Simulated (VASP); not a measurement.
**Al: single point with PBEsol**

Al:

```
Al
1.0
     2.02398   -2.02398    0.00000
     2.02398    0.00000   -2.02398
     8.67327    8.67327    8.67327
Al
6
Direct
  0.66667 0.66667 0.07777
  0.00000 0.00000 0.85563
  0.33333 0.33333 0.23334
  0.66667 0.66667 0.54449
  0.00000 0.00000 0.38892
  0.33333 0.33333 0.70006
```

This cell differs from its parent crystal: the distance across one plane changed.

```json
{
 "Program": "VASP 6.6.1",
 "Task": "single point",
 "Functional": "PBEsol",
 "Potentials or basis": "VASP PAW PBE potentials, release 64 (Al)",
 "Cutoff": "520 eV",
 "k mesh": "19 × 19 × 4",
 "Occupations": "gaussian, width 0.15 eV",
 "Spin": "no spin polarisation",
 "Dipole correction": "no",
 "Further INCAR settings": "ALGO = Fast; EDIFF = 1e-06; NBANDS = 18"
}
```

| Item | Value |
| --- | --- |
| Pressure | -3.3 GPa |
| Largest force | 0.421 eV/Å |
| Band gap on the k mesh | zero (bands 9 and 10 overlap by 4.37 eV) |

Forces in eV/Å, atoms in the order of the input:
```
Al  -0.243 -0.243 -0.243
Al   0.243  0.243  0.243
Al   0.021  0.021  0.021
Al  -0.001 -0.001 -0.001
Al   0.001  0.001  0.001
Al  -0.021 -0.021 -0.021
```

Stress tensor (GPa, compression positive):
```
-3.31  0.05  0.05
 0.05 -3.31  0.05
 0.05  0.05 -3.31
```

Levels at points of the mesh, in eV from the Fermi level:
```tsv
k point	band 5	band 6	band 7	band 8	band 9	band 10	band 11	band 12
(0.00, 0.00, 0.00)	-7.49	-4.98	-4.35	-0.62	0.01	4.90	5.29	10.84
(0.00, 0.00, 0.50)	-6.85	-5.99	-3.01	-2.26	2.02	2.53	7.98	8.23
```

It took 3.3 min on 1 thread of AMD EPYC 9R45 96-Core Processor (Zen 5) (shared host), peak memory 0.34 GiB.

Caveat: the cell differs from its parent crystal (the distance across one plane changed); the cell stands under tension; the PAW data sets were made with another functional, which shifts forces and pressure a little.
